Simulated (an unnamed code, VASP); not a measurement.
## Two plane-wave programs on C

Contents of INCAR:

```
SYSTEM = C
PREC     = Accurate       ! precision mode
ENCUT    = 520            ! plane-wave cutoff, eV
EDIFF    = 1E-6           ! SCF threshold, eV
ISMEAR   = 0              ! smearing method
SIGMA    = 0.05           ! smearing width, eV
LREAL    = .FALSE.        ! projectors in reciprocal space
LASPH    = .TRUE.         ! aspherical terms in the spheres
NELM     = 80             ! most SCF steps
ALGO     = Normal         ! electronic algorithm
ISIF     = 2              ! what is computed and relaxed
LWAVE    = .FALSE.        ! write WAVECAR
LCHARG   = .FALSE.        ! write CHGCAR
GGA      = CA             ! functional
NBANDS   = 11             ! bands
```

KPOINTS

```
Automatic mesh
0
G
  12 12 12
  0 0 0
```

Contents of POSCAR:

```
C
1.0
    1.2280263465      0.7090013417      3.3470108394
   -1.2280263465      0.7090013417      3.3470108394
    0.0000000000     -1.4180026834      3.3470108394
C
2
Direct
    0.2321187587      0.1457476336      0.1141336077
    0.8360000000      0.8360000000      0.8360000000
```

Input for the unnamed code:

```yaml
crystal:
  lattice:
    - [1.2280263465, 0.7090013417, 3.3470108394]
    - [-1.2280263465, 0.7090013417, 3.3470108394]
    - [0.0, -1.4180026834, 3.3470108394]
  atoms:
    - { symbol: C, position: [0.2321187587, 0.1457476336, 0.1141336077] }
    - { symbol: C, position: [0.836, 0.836, 0.836] }
basis:
  ecutwfc: 420
kpoints:
  mp_grid: { grid: [12, 12, 12] }
hamiltonian:
  xc: lda
scf:
  occupations: { method: gaussian, width: 0.05 }
output:
  forces: true
  stress: true
  eigenvalues: true
```

Alike in both runs: task single point; functional LDA; k mesh 12 × 12 × 12; occupations gaussian, width 0.05 eV; no spin polarisation.

```csv
,VASP,unnamed code
version,VASP 6.6.1,unnamed code
potentials or method,"VASP PAW LDA potentials, release 64 (C)","scalar-relativistic, plane waves, PAW"
plane-wave cutoff (eV),520,420
valence electrons in the cell,8,8
```

|  | VASP | unnamed code | unnamed code less VASP |
| --- | --- | --- | --- |
| gap on the k mesh at the Fermi level (eV) | none | none | - |
| pressure (GPa) | 8.4 | 7.7 | -0.69 |
| traceless stress, the component that is largest in VASP (GPa) | 18.13 | 17.66 | -0.468 |
| rms of the force components (eV/Å) | 5.401 | 5.406 | +0.0056 |

LDA's correlation is that of Perdew and Zunger in VASP and of Perdew and Wang (1992) in the unnamed code. Atom by atom the forces differ by 0.006 eV/Å (rms over components). A gap of «none» marks a metal or a gap that the smearing closes.

Cost of the runs:

|  | unnamed code | VASP |
| --- | --- | --- |
| wall time | 23 s | not given |
| run on | 1 thread | 1 core |
| processor | Intel Xeon at 2.5 GHz (Skylake/Cascade Lake) | Intel Xeon 6975P-C (Granite Rapids) |
| launch command | `dft run input.yaml --threads 1 --pin off --max-ram 2560MiB --backend cpu --events-out ev --progress --plain --runs-dir out` | `mpirun -np 1 vasp_std > vasp.out` |

Each time is that of a single run on a shared host, so it is rough. A time includes anything else that the run computed. The unnamed code was a development build. These times show the scale of the cost.
